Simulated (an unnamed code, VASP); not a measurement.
# Cd4Se3S: VASP beside the unnamed code

INCAR

```
SYSTEM = Cd4Se3S
  PREC = Accurate
  ENCUT = 520
  EDIFF = 1E-7
  ISMEAR = 0
  SIGMA = 0.1
  LREAL = .FALSE.
  LASPH = .TRUE.
  NELM = 80
  ALGO = Normal
  ISIF = 2
  LWAVE = .FALSE.
  LCHARG = .FALSE.
  GGA = PE
  NBANDS = 46
```

Contents of KPOINTS:

```
regular mesh
0
G
  4 4 4
  0 0 0
```

File POSCAR:

```
Cd4Se3S
1.0
   -2.9451736700      2.9451736700      5.8903473400
    2.9451736700     -2.9451736700      5.8903473400
    2.9451736700      2.9451736700     -5.8903473400
Cd Se S
4 3 1
Direct
    0.8750000000      0.3750000000      0.0000000000
    0.1250000000      0.1250000000      0.5000000000
    0.3750000000      0.8750000000      0.0000000000
    0.6250000000      0.6250000000      0.5000000000
    0.2500000000      0.7500000000      0.5000000000
    0.7500000000      0.2500000000      0.5000000000
    0.0000000000      0.0000000000      0.0000000000
    0.5000000000      0.5000000000      0.0000000000
```

Input for the unnamed code:

```yaml
crystal:
  lattice:
    - [-2.94517367, 2.94517367, 5.89034734]
    - [2.94517367, -2.94517367, 5.89034734]
    - [2.94517367, 2.94517367, -5.89034734]
  atoms:
    - { symbol: Cd, position: [0.875, 0.375, 0.0] }
    - { symbol: Cd, position: [0.125, 0.125, 0.5] }
    - { symbol: Cd, position: [0.375, 0.875, 0.0] }
    - { symbol: Cd, position: [0.625, 0.625, 0.5] }
    - { symbol: Se, position: [0.25, 0.75, 0.5] }
    - { symbol: Se, position: [0.75, 0.25, 0.5] }
    - { symbol: Se, position: [0.0, 0.0, 0.0] }
    - { symbol: S, position: [0.5, 0.5, 0.0] }
basis:
  ecutwfc: 420
kpoints:
  mp_grid: { grid: [4, 4, 4] }
hamiltonian:
  xc: pbe
scf:
  occupations: { method: gaussian, width: 0.1 }
  lower_state_search: "off"
output:
  forces: true
  stress: true
  eigenvalues: true
```

Alike in both runs: task single point; functional PBE; k mesh 4 × 4 × 4; occupations gaussian, width 0.1 eV; no spin polarisation.

|  | VASP | unnamed code |
| --- | --- | --- |
| version | VASP 6.6.1 | unnamed code |
| potentials or method | VASP PAW PBE potentials, release 64 (Cd, Se, S) | scalar-relativistic, plane waves, PAW |
| plane-wave cutoff (eV) | 520 | 420 |
| valence electrons in the cell | 72 | 134 |

The unnamed code gave:

| Quantity | Value |
| --- | --- |
| gap on the k mesh at the Fermi level (eV) | 0.88 |
| least direct gap on the mesh (eV) | 0.88 |
| pressure (GPa) | 7.5 |
| rms of the force components (eV/Å) | 0.256 |

Problem. Which values does VASP return?

Solution. gap on the k mesh at the Fermi level (eV): 0.88; least direct gap on the mesh (eV): 0.88; pressure (GPa): 7.9; rms of the force components (eV/Å): 0.261.

Atom by atom the forces differ by 0.005 eV/Å (rms over components). VASP's potentials hold 72 valence electrons a cell and the unnamed code's 134, so a difference there can come from the potentials and not from the codes.

Cost of the runs:

|  | VASP | unnamed code |
| --- | --- | --- |
| wall time | not given | 16 s |
| run on | 1 core | 1 thread |
| processor | AMD EPYC 9R45 (Zen 5) | AMD EPYC 7R43 (Zen 3) |
| launch command | `mpirun -np 1 vasp_std > vasp.out` | `dft run input.yaml --threads 1 --pin off --max-ram 2560MiB --backend cpu --events-out ev --progress --plain --runs-dir out` |

Each run was timed once on a shared host, so it is rough. A run may also have computed things that aren't shown. The unnamed code was a development build.
